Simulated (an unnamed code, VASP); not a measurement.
## Ti3H: VASP beside the unnamed code

File INCAR:

```
PREC     = Accurate       # precision mode
ENCUT    = 520            # plane-wave cutoff, eV
EDIFF    = 1E-7           # SCF threshold, eV
ISMEAR   = 0              # smearing method
SIGMA    = 0.1            # smearing width, eV
LREAL    = F              # projectors in reciprocal space
LASPH    = T              # aspherical terms in the spheres
NELM     = 60             # most SCF steps
ALGO     = Normal         # electronic algorithm
ISIF     = 2              # what is computed and relaxed
LWAVE    = F              # write WAVECAR
LCHARG   = T              # write CHGCAR
LDIPOL   = T            
IDIPOL   = 3            
DIPOL    = 0.5 0.5 0.315
GGA      = PE             # functional
LELF     = T              # ELF
LVHAR    = T            
LVACPOTAV= T            
NBANDS   = 47             # bands
```

The input KPOINTS:

```
regular mesh
0
Gamma
  6 6 1
```

File POSCAR:

```
Ti3H
1.0
    4.6037402164      0.0000000000      0.0000000000
   -2.3018701082      3.9869559799      0.0000000000
    0.0000000000      0.0000000000     22.4968206792
Ti H
6 2
Direct
    0.6666666667      0.3333333333      0.1778029019
    0.3333333333      0.6666666667      0.2195747837
    0.0000000000      0.0000000000      0.2613466656
    0.6666666667      0.3333333333      0.2980472718
    0.3333333333      0.6666666667      0.3304570052
    0.0000000000      0.0000000000      0.3776898434
    0.3376320199      1.0000000000      0.4261411342
    0.6623679801      1.0000000000      0.4261411342
```

Input for the unnamed code:

```yaml
crystal:
  lattice:
    - [4.6037402164, 0.0, 0.0]
    - [-2.3018701082, 3.9869559799, 0.0]
    - [0.0, 0.0, 22.4968206792]
  atoms:
    - { symbol: Ti, position: [0.6666666667, 0.3333333333, 0.1778029019] }
    - { symbol: Ti, position: [0.3333333333, 0.6666666667, 0.2195747837] }
    - { symbol: Ti, position: [0.0, 0.0, 0.2613466656] }
    - { symbol: Ti, position: [0.6666666667, 0.3333333333, 0.2980472718] }
    - { symbol: Ti, position: [0.3333333333, 0.6666666667, 0.3304570052] }
    - { symbol: Ti, position: [0.0, 0.0, 0.3776898434] }
    - { symbol: H, position: [0.3376320199, 1.0, 0.4261411342] }
    - { symbol: H, position: [0.6623679801, 1.0, 0.4261411342] }
basis:
  ecutwfc: 420
kpoints:
  mp_grid: { grid: [6, 6, 1] }
hamiltonian:
  xc: pbe
  pseudopotentials: { kind: paw, paw: { folder: soft_1 } }
scf:
  occupations: { method: gaussian, width: 0.1 }
output:
  forces: true
  eigenvalues: true
efield:
  axis: 3
  dipole_correction: true
  ramp_width: 0.04
```

Alike in both runs: task single point; functional PBE; k mesh 6 × 6 × 1; occupations gaussian, width 0.1 eV; no spin polarisation.

```csv
,VASP,unnamed code
version,VASP 6.6.1,unnamed code
potentials or method,"VASP PAW PBE potentials, release 64 (Ti_sv, H)","scalar-relativistic, plane waves, PAW"
plane-wave cutoff (eV),520,420
valence electrons in the cell,74,74
```

```csv
,VASP,unnamed code,unnamed code less VASP
gap on the k mesh at the Fermi level (eV),none,none,-
rms of the force components (eV/Å),0.607,0.610,+0.0035
"work function, face that differs most (eV)",3.42,3.42,+0.001
```

Atom by atom the forces differ by 0.006 eV/Å (rms over components). A gap of «none» marks a metal or a gap that the smearing closes. With one functional, cell and mesh, what is left measures potentials, basis and numerics.

Cost of the runs:

- unnamed code: 41 s of wall time on 1 thread of an Arm Neoverse V1, started by `dft run input.yaml --threads 1 --pin off --max-ram 3072MiB --backend cpu --events-out ev --progress --plain --runs-dir out`.

Each time is that of a single run on a host shared with other jobs, which can slow it. A run may also have computed things that aren't shown. The unnamed code was a development build. These times show the scale of the cost.
